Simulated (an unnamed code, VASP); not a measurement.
Hg2S: VASP beside the unnamed code

```
Hg S
1.0
     0.00000    4.56411    4.56411
     4.56411    0.00000    4.56411
     4.56411    4.56411    0.00000
Hg S
4 2
Cartesian
  1.1821 1.1821 1.1821
  3.3820 3.3820 1.1821
  3.3820 1.1821 3.3820
  1.1821 3.3820 3.3820
  4.5641 4.5641 4.5641
  0.0000 0.0000 0.0000
```

Alike in both runs: task relaxation of cell and atoms; functional PBE; k mesh 4 × 4 × 4; occupations gaussian, width 0.1 eV; no spin polarisation.

|  | VASP | unnamed code |
| --- | --- | --- |
| version | VASP 6.6.1 | unnamed code |
| potentials or method | VASP PAW PBE potentials, release 64 (Hg, S), cutoff 600 eV | scalar-relativistic, plane waves, PAW |
| valence electrons in the cell | 60 | 92 |

|  | VASP | unnamed code | unnamed code less VASP |
| --- | --- | --- | --- |
| gap on the k mesh at the Fermi level, each at its own relaxed structure (eV) | none | none | - |
| relaxed volume (Å³/atom) | 40.55 | 40.24 | -0.313 |
| relaxed length of the cell vector where the two differ most in proportion (Å) | 7.008 | 6.989 | -0.0180 |

A gap of «none» marks a metal or a gap that the smearing closes. VASP's potentials hold 60 valence electrons a cell and the unnamed code's 92, so a difference there can come from the potentials and not from the codes.

Neither program's run includes spin-orbit coupling. Noted on VASP's run: the volume moved by over 15 %.

Cost of the runs:

|  | VASP | unnamed code |
| --- | --- | --- |
| wall time | not given | 25 s |
| run on | 1 core | 1 thread |
| processor | AMD EPYC 9R45 (Zen 5) | Intel Xeon Platinum 8581C (Emerald Rapids) |
| launch command | `mpirun -np 1 vasp_std > vasp.out` | `dft run input.yaml --threads 1 --pin off --max-ram 2560MiB --backend cpu --events-out ev --progress --plain --runs-dir out` |

Each time is that of a single run on a host shared with other jobs, which can slow it. The unnamed code's time covers its whole relaxation, of 7 steps. The unnamed code was a development build. These times show the scale of the cost.
